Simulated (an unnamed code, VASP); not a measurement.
Two plane-wave programs on Mo

File INCAR:

```
SYSTEM = Mo
PREC     = Accurate       ! precision mode
ENCUT    = 600            ! plane-wave cutoff, eV
EDIFF    = 1E-6           ! SCF threshold, eV
ISMEAR   = -1             ! smearing method
SIGMA    = 0.15           ! smearing width, eV
LREAL    = .False.        ! projectors in reciprocal space
LASPH    = .True.         ! aspherical terms in the spheres
NELM     = 100            ! most SCF steps
ALGO     = Normal         ! electronic algorithm
ISIF     = 3              ! what is computed and relaxed
LWAVE    = .False.        ! write WAVECAR
LCHARG   = .False.        ! write CHGCAR
IBRION   = 2              ! ionic algorithm
NSW      = 80             ! ionic steps
EDIFFG   = -0.001         ! ionic threshold
```

Contents of KPOINTS:

```
Automatic mesh
0
Gamma
  16 16 16
  0 0 0
```

Contents of POSCAR:

```
Mo
1.0
   -1.5554689542      1.5554689542      1.5554689542
    1.5554689542     -1.5554689542      1.5554689542
    1.5554689542      1.5554689542     -1.5554689542
Mo
1
Direct
    0.0000000000      0.0000000000      0.0000000000
```

Input for the unnamed code:

```yaml
crystal:
  lattice:
    - [-1.5554689568, 1.5554689568, 1.5554689568]
    - [1.5554689568, -1.5554689568, 1.5554689568]
    - [1.5554689568, 1.5554689568, -1.5554689568]
  atoms:
    - { symbol: Mo, position: [0.0, 0.0, 0.0] }
basis:
  ecutwfc: 420
kpoints:
  mp_grid: { grid: [16, 16, 16] }
hamiltonian:
  xc: lda
  pseudopotentials: { kind: paw, paw: { folder: soft_1 } }
scf:
  occupations: { method: fermi_dirac, width: 0.15 }
output:
  forces: true
  stress: true
  eigenvalues: true
relax:
  adjacent_minimum: "off"
  f_tol: 0.001
  max_steps: 60
  cell: { stress_tol: 0.01 }
```

Alike in both runs: task relaxation of cell and atoms; functional LDA; k mesh 16 × 16 × 16; occupations fermi-dirac, width 0.15 eV; no spin polarisation.

|  | VASP | unnamed code |
| --- | --- | --- |
| version | VASP 6.6.1 | unnamed code |
| potentials or method | VASP PAW LDA potentials, release 64 (Mo_sv), cutoff 600 eV | scalar-relativistic, plane waves, PAW |
| valence electrons in the cell | 14 | 14 |

```tsv
	VASP	unnamed code	unnamed code less VASP
gap on the k mesh at the Fermi level, each at its own relaxed structure (eV)	none	none	-
relaxed volume (Å³/atom)	15.12	15.06	-0.057
relaxed cell length with the largest relative difference (Å)	2.698	2.695	-0.0034
```

LDA's correlation is that of Perdew and Zunger in VASP and of Perdew and Wang (1992) in the unnamed code. A gap of «none» marks a metal or a gap that the smearing closes.

Time and hardware:

- unnamed code: 2.1 s of wall time on 4 threads of an AMD EPYC 7R43 (Zen 3), started by `dft run input.yaml --threads 4 --pin off --max-ram 10240MiB --backend cpu --events-out ev --progress --plain --runs-dir out`.

Each run was timed once on a host shared with other jobs, which can slow it. The unnamed code's time covers its whole relaxation, of 4 steps. The unnamed code was a development build.
